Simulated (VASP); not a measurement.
Set up this calculation in VASP 6.6.1, as the native input.

| Item | Value |
| --- | --- |
| Task | single point |
| Functional | PBE |
| Potentials or basis | VASP PAW PBE potentials, release 64 (La, Ta_pv, O) |
| Cutoff | 600 eV |
| k mesh | 3 × 3 × 3 |
| Occupations | gaussian, width 0.15 eV |
| Spin | no spin polarisation |
| Dipole correction | no |
| Further INCAR settings | ALGO = Normal; EDIFF = 1e-06; NBANDS = 42 |

The structure of La2TaO5 lies in POSCAR:

```
La2TaO5
1.0
    6.2636464524      0.0000000033      0.0000000000
   -3.1318232290      5.4244769464      0.0000000000
    0.0000000000      0.0000000000      5.4062354073
La Ta O
2 1 5
Direct
    0.3333333333      0.6666666667      0.0000000000
    0.6666666667      0.3333333333      0.0000000000
    0.0000000000      0.0000000000      0.0000000000
    0.3333333333      0.6666666667      0.6235123453
    0.6666666667      0.3333333333      0.6235123453
    0.6666666667      0.3333333333      0.3764876547
    0.3333333333      0.6666666667      0.3764876547
    0.0000000000      0.0000000000      0.5000000000
```

The cell was generated, and may not be a known phase.

The input as run:

INCAR

```
PREC = Accurate ; ENCUT = 600
EDIFF = 1E-6 ; ISMEAR = 0
SIGMA = 0.15 ; LREAL = False
LASPH = True ; NELM = 200
ALGO = Normal ; ISIF = 2
LWAVE = False ; LCHARG = False
GGA = PE ; NBANDS = 42
GGA_COMPAT = False ; LMAXMIX = 6
```

KPOINTS

```
regular mesh
0
Gamma
  3 3 3
```

Potentials or basis: VASP PAW PBE potentials, release 64 (La, Ta_pv, O).

The run is started by

```bash
$ cat potpaw_PBE.64/La/POTCAR potpaw_PBE.64/Ta_pv/POTCAR potpaw_PBE.64/O/POTCAR > POTCAR
$ mpirun -np 1 vasp_std > vasp.out
```

Results of the run:

The pressure is 0.2 GPa. The largest force is 0.302 eV/Å and the band gap on the k mesh is zero (an odd number of electrons rules out a gap without spin polarisation).

Caveat: the k points lie up to 0.39 Å⁻¹ apart, too coarse for converged energies and pressures of a metal; spin-orbit coupling is left out, which moves the levels of the heavy elements; an odd number of electrons without spin polarisation forces a metal; a magnetic or distorted state may lie lower.

Run time: 66 s on 1 thread of Intel Xeon 8481C, on a shared host, peak memory 0.38 GiB.
